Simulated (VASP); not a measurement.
# HfSnTeS3 (P-6m2) in VASP: relaxation of cell and atoms with PBE

Aim: the relaxation of cell and atoms of HfSnTeS3 with PBE.

Program: VASP 6.6.1. These are calculated values, not measurements. Logs are shortened: lines on timing, memory, paths and dates and some standing lists are left out, and cuts for length are marked.

### 1 The cell of the first run

Symmetry: P-6m2, No. 187, hexagonal system. Conventional cell: a = 5.389 Å, b = 5.389 Å, c = 5.408 Å, α = 90.00°, β = 90.00°, γ = 120.00°. Within 4.1 Å of Hf (site symmetry -6m2) lie 3 Te at 3.11 Å and 3 Sn at 3.11 Å and 12 S at 3.82 Å. Sn (site symmetry -6m2) has 3 Hf at 3.11 Å and 3 Te at 3.11 Å and 6 S at 3.12 Å within 4.1 Å. Within 4.1 Å of Te (site symmetry -6m2) lie 3 Hf at 3.11 Å and 3 Sn at 3.11 Å and 6 S at 3.12 Å. S (site symmetry mm2) has 4 S at 2.69 to 2.70 Å and 2 Sn at 3.12 Å and 2 Te at 3.12 Å within 3.5 Å.

The cell was built from a structure type or drawn by symmetry, and may not be a known phase.

### 2 Relaxation of cell and atoms, PBE

Contents of INCAR:

```
ALGO = Normal
EDIFF = 1E-7
EDIFFG = -0.01
ENCUT = 500
GGA = PE
GGA_COMPAT = F
IBRION = 2
ISIF = 3
ISMEAR = 0
LASPH = T
LCHARG = F
LREAL = F
LWAVE = F
NELM = 120
NELMIN = 4
NSW = 100
PREC = Accurate
SIGMA = 0.1
```

Contents of KPOINTS:

```
k-points
0
Gamma
  12 12 8
```

Contents of POSCAR:

```
HfSnTeS3
1.0
    5.3889888233      0.0000000000      0.0000000000
   -2.6944944117      4.6670012217      0.0000000000
    0.0000000000      0.0000000000      5.4082835080
Hf Sn Te S
1 1 1 3
Direct
    0.6666666667      0.3333333333      0.0000000000
    0.0000000000      0.0000000000      0.0000000000
    0.3333333333      0.6666666667      0.0000000000
    0.1661108203      0.3322216406      0.5000000000
    0.6677783594      0.8338891797      0.5000000000
    0.1661108203      0.8338891797      0.5000000000
```

Potentials or basis: VASP PAW PBE potentials, release 64 (Hf_pv, Sn_d, Te, S).

Launch:

```
cat potpaw_PBE.64/Hf_pv/POTCAR potpaw_PBE.64/Sn_d/POTCAR potpaw_PBE.64/Te/POTCAR potpaw_PBE.64/S/POTCAR > POTCAR
mpirun -np 1 vasp_std > vasp.out
```

OUTCAR:

```text
EDIFF = 1E-7
   EDIFFG = -0.01
   ENCUT = 500
   GGA = PE
   IBRION = 2
   ISIF = 3
   ISMEAR = 0
   LASPH = T
   LREAL = F
   NELM = 120
   NELMIN = 4
   NSW = 100
   PREC = Accurate

 ion  position               nearest neighbor table
   1  0.667  0.333  0.000-   3 3.11   3 3.11   2 3.11   2 3.11   2 3.11   3 3.11
   2  0.000  0.000  0.000-   1 3.11   3 3.11   1 3.11   3 3.11   1 3.11   3 3.11   5 3.12   5 3.12
                             4 3.12   4 3.12   6 3.12   6 3.12
   3  0.333  0.667  0.000-   1 3.11   1 3.11   2 3.11   2 3.11   2 3.11   1 3.11   6 3.12   6 3.12
                             5 3.12   5 3.12   4 3.12   4 3.12
   4  0.166  0.332  0.500-   5 2.69   6 2.69   5 2.70   6 2.70   2 3.12   2 3.12   3 3.12   3 3.12

   5  0.668  0.834  0.500-   4 2.69   6 2.69   4 2.70   6 2.70   2 3.12   2 3.12   3 3.12   3 3.12

   6  0.166  0.834  0.500-   5 2.69   4 2.69   5 2.70   4 2.70   2 3.12   2 3.12   3 3.12   3 3.12

  LATTYP: Found a hexagonal cell.
 ALAT       =     5.3889888233
 C/A-ratio  =     1.0035803906

  Lattice vectors:

 A1 = (   5.3889888233,   0.0000000000,   0.0000000000)
 A2 = (  -2.6944944117,   4.6670012217,   0.0000000000)
 A3 = (   0.0000000000,   0.0000000000,   5.4082835080)

Analysis of symmetry for initial positions (statically):
=====================================================================
 Subroutine PRICEL returns:
 Original cell was already a primitive cell.

 Routine SETGRP: Setting up the symmetry group for a
 hexagonal supercell.

 Subroutine GETGRP returns: Found 12 space group operations
 (whereof 12 operations were pure point group operations)
 out of a pool of 24 trial point group operations.

The static configuration has the point symmetry D_3h.

Analysis of symmetry for dynamics (positions and initial velocities):
=====================================================================
 Subroutine PRICEL returns:
 Original cell was already a primitive cell.

 Routine SETGRP: Setting up the symmetry group for a
 hexagonal supercell.

 Subroutine GETGRP returns: Found 12 space group operations
 (whereof 12 operations were pure point group operations)
 out of a pool of 24 trial point group operations.

The dynamic configuration has the point symmetry D_3h.

 Subroutine INISYM returns: Found 12 space group operations
 (whereof 12 operations are pure point group operations),
 and found     1 'primitive' translations

----------------------------------------------------------------------------------------

                                     Primitive cell

  volume of cell :     136.0206

[... 122 lines left out ...]
   LHFCALC =     F    Hartree Fock is set to
   AEXX    =    0.0000 exact exchange contribution
   IVDW    =     0    specifies the selected vdW correction
   LEPSILON=     F    determine dielectric tensor
   LRPA    =     F    only Hartree local field effects (RPA)
 conjugate gradient relaxation of ions
 non-spin polarized calculation
 Gauss-broadening in eV      SIGMA  =   0.10
  energy-cutoff  :      500.00
  volume of cell :      136.02
 maximum number of plane-waves:      3476
 NGX is ok and might be reduce to    40
   NGX = 19   NGY = 19   NGZ = 19

--------------------------------------- Ionic step        1  -------------------------------------------

 number of electron      47.9999992 magnetization

 Free energy of the ion-electron system (eV)
  ---------------------------------------------------
  ext. energy  EPLUGINS =         0.00000000
  ---------------------------------------------------
  free energy    TOTEN  =       -25.56842665 eV

  energy without entropy =      -25.54150778  energy(sigma->0) =      -25.55496721

------------------------ aborting loop because EDIFF is reached ----------------------------------------

  FORCE on cell =-STRESS in cart. coord.  units (eV):
  Direction    XX          YY          ZZ          XY          YZ          ZX
  --------------------------------------------------------------------------------------
  -------------------------------------------------------------------------------------
  Total       -2.0953215     -2.0953215      3.3254098      0.0000000      0.0000000      0.0000000
  in kB      -24.6806504    -24.6806504     39.1697773      0.0000000      0.0000000      0.0000000
  external PRESSURE =      -3.3971745 kB  Pullay stress =       0.0000000 kB
[... 101 lines left out ...]
  FREE ENERGIE OF THE ION-ELECTRON SYSTEM (eV)
  ---------------------------------------------------
  free  energy   TOTEN  =       -25.6726892142 eV

  energy  without entropy=      -25.6438826416  energy(sigma->0) =      -25.65828593

[... ionic steps 4 to 15 ...]

--------------------------------------- Ionic step       16  -------------------------------------------

 number of electron      48.0000004 magnetization

------------------------ aborting loop because EDIFF is reached ----------------------------------------
[... 75 lines left out ...]
--------------------------------------- Ionic step       18  -------------------------------------------

 number of electron      48.0000003 magnetization

 Free energy of the ion-electron system (eV)
  ---------------------------------------------------
  ext. energy  EPLUGINS =         0.00000000
  ---------------------------------------------------
  free energy    TOTEN  =       -25.69632765 eV

  energy without entropy =      -25.66083978  energy(sigma->0) =      -25.67858372

 E-fermi :   6.3207     XC(G=0): -10.0856

 val. band max:        6.3195121232   @ k =   0.3333   0.1667   0.2500
 cond. band min:       6.3210214673   @ k =   0.2500   0.0833   0.2500
 fundamental gap:      0.0015093441
 Fermi energy:         6.3207068510

 k-point     1 :       0.0000    0.0000    0.0000
  band No.  band energies     occupation
      1     -26.3082      2.00000
      2     -25.6591      2.00000
      3     -25.6591      2.00000
      4     -15.0327      2.00000
      5     -14.9683      2.00000
      6     -14.9683      2.00000
[... 733 lines left out ...]
     27       7.1172      0.00000
     28       7.1620      0.00000

 [... further k-points ...]

------------------------ aborting loop because EDIFF is reached ----------------------------------------

  FORCE on cell =-STRESS in cart. coord.  units (eV):
  Direction    XX          YY          ZZ          XY          YZ          ZX
  --------------------------------------------------------------------------------------
  -------------------------------------------------------------------------------------
  Total        0.0116273      0.0116273      0.0534370     -0.0000000     -0.0000000      0.0000000
  in kB        0.1334208      0.1334208      0.6131766     -0.0000000     -0.0000000      0.0000000
  external PRESSURE =       0.2933394 kB  Pullay stress =       0.0000000 kB
[... 21 lines left out ...]
  FREE ENERGIE OF THE ION-ELECTRON SYSTEM (eV)
  ---------------------------------------------------
  free  energy   TOTEN  =       -25.6963276497 eV

  energy  without entropy=      -25.6608397812  energy(sigma->0) =      -25.67858372

 reached required accuracy - stopping structural energy minimisation
```

Wall time 60 min (1 thread of Intel Xeon Platinum 8488C (Sapphire Rapids), shared host); peak memory 0.54 GiB.

What came out:

| Item | Value |
| --- | --- |
| Free energy | -25.6963 eV |
| Relaxed volume | 23.27 Å³/atom |
| Relaxed cell | a = 5.263 Å, b = 5.263 Å, c = 5.821 Å, α = 90.00°, β = 90.00°, γ = 120.00° |
| Space group after relaxing (to 0.1 Å) | P-6m2 (No. 187) |
| Energy gained by relaxing | 21.3 meV/atom |
| Ionic steps | 18 |
| Pressure after relaxing | 0.0 GPa |
| Band gap on the k mesh | zero (bands 24 and 25 overlap by 1.04 eV) |

Forces in eV/Å, atoms in the order of the input:
```
Hf   0.000  0.000  0.000
Sn   0.000  0.000  0.000
Te   0.000  0.000  0.000
S    0.000  0.002  0.000
S   -0.002 -0.001  0.000
S    0.002 -0.001  0.000
```

Step by step:
```csv
step,energy change (eV),largest force (eV/Å),pressure (GPa),volume (Å³)
1,0.0000,0.0554,-0.34,136.02
2,-0.1002,0.0380,0.95,134.99
3,-0.1043,0.0332,1.33,134.74
4,-0.1203,0.0279,-0.25,138.40
5,-0.1203,0.0279,-0.22,138.31
6,-0.1232,0.0270,-0.09,138.45
7,-0.1257,0.0320,0.15,138.67
8,-0.1221,0.0316,0.69,139.05
9,-0.1261,0.0349,0.25,138.75
10,-0.1262,0.0361,0.31,138.79
11,-0.1271,0.0343,-0.05,140.01
12,-0.1271,0.0347,0.01,139.79
13,-0.1273,0.0302,-0.01,139.79
14,-0.1276,0.0161,-0.08,139.77
15,-0.1278,0.0102,0.05,139.51
16,-0.1278,0.0103,0.04,139.52
17,-0.1278,0.0075,0.04,139.55
18,-0.1279,0.0020,0.03,139.63
```

Final structure:
```yaml
crystal:
  lattice:
    - [5.26293, 0.00000, 0.00000]
    - [-2.63146, 4.55783, 0.00000]
    - [0.00000, 0.00000, 5.82080]
  atoms:
    - { symbol: Hf, position: [0.66667, 0.33333, 0.00000] }
    - { symbol: Sn, position: [0.00000, 0.00000, 0.00000] }
    - { symbol: Te, position: [0.33333, 0.66667, 0.00000] }
    - { symbol: S, position: [0.16931, 0.33861, 0.50000] }
    - { symbol: S, position: [0.66139, 0.83069, 0.50000] }
    - { symbol: S, position: [0.16931, 0.83069, 0.50000] }
```

Caveat: spin-orbit coupling is left out, which moves the levels of the heavy elements; this functional lacks dispersion, which binds the layers, so the pressure and a relaxed spacing across them are unreliable.
